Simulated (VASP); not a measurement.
Set up this calculation in VASP 6.6.1, as the native input.

```
Task                   : single point
Functional             : PBE
Potentials or basis    : VASP PAW PBE potentials, release 64 (Mn_pv, S)
Cutoff                 : 520 eV
k mesh                 : 6 × 6 × 3
Occupations            : fermi-dirac, width 0.03 eV
Spin                   : no spin polarisation
Dipole correction      : no
Further INCAR settings : ALGO = Normal; EDIFF = 1e-06; NBANDS = 27
```

The structure of MnS lies in POSCAR:

```
MnS
1.0
    3.9760013000      0.0000000000      0.0000000000
   -1.9880006500      3.4433181300      0.0000000000
    0.0000000000      0.0000000000      6.4320000000
Mn S
2 2
Direct
    0.3333333300      0.6666666700      0.0000000000
    0.6666666700      0.3333333300      0.5000000000
    0.3333333300      0.6666666700      0.3850000000
    0.6666666700      0.3333333300      0.8850000000
```

One way to write it, as run:

INCAR

```
  ALGO = Normal
  EDIFF = 1E-6
  ENCUT = 520
  GGA = PE
  ISIF = 2
  ISMEAR = -1
  LASPH = T
  LCHARG = F
  LREAL = F
  LWAVE = F
  NBANDS = 27
  NELM = 80
  PREC = Accurate
  SIGMA = 0.03
```

KPOINTS

```
k-points
0
Gamma
  6 6 3
```

Potentials or basis: VASP PAW PBE potentials, release 64 (Mn_pv, S).

The run is started by

```console
$ cat potpaw_PBE.64/Mn_pv/POTCAR potpaw_PBE.64/S/POTCAR > POTCAR
$ mpirun -np 1 vasp_std > vasp.out
```

It gave:

```
Pressure               : -20.2 GPa
Largest force          : 0.165 eV/Å
Band gap on the k mesh : zero (band 19 reaches 4.14 eV, above the bottom of band 20 at 3.63 eV)
```

Caveat: the run has no spin polarisation; semilocal functionals often make such compounds metallic where correlation or magnetic order opens a gap, which also shifts bond lengths.

Wall time 26 s on 1 thread of Intel(R) Xeon(R) 6975P-C (Granite Rapids), with other jobs on the host, peak memory 0.2 GiB.
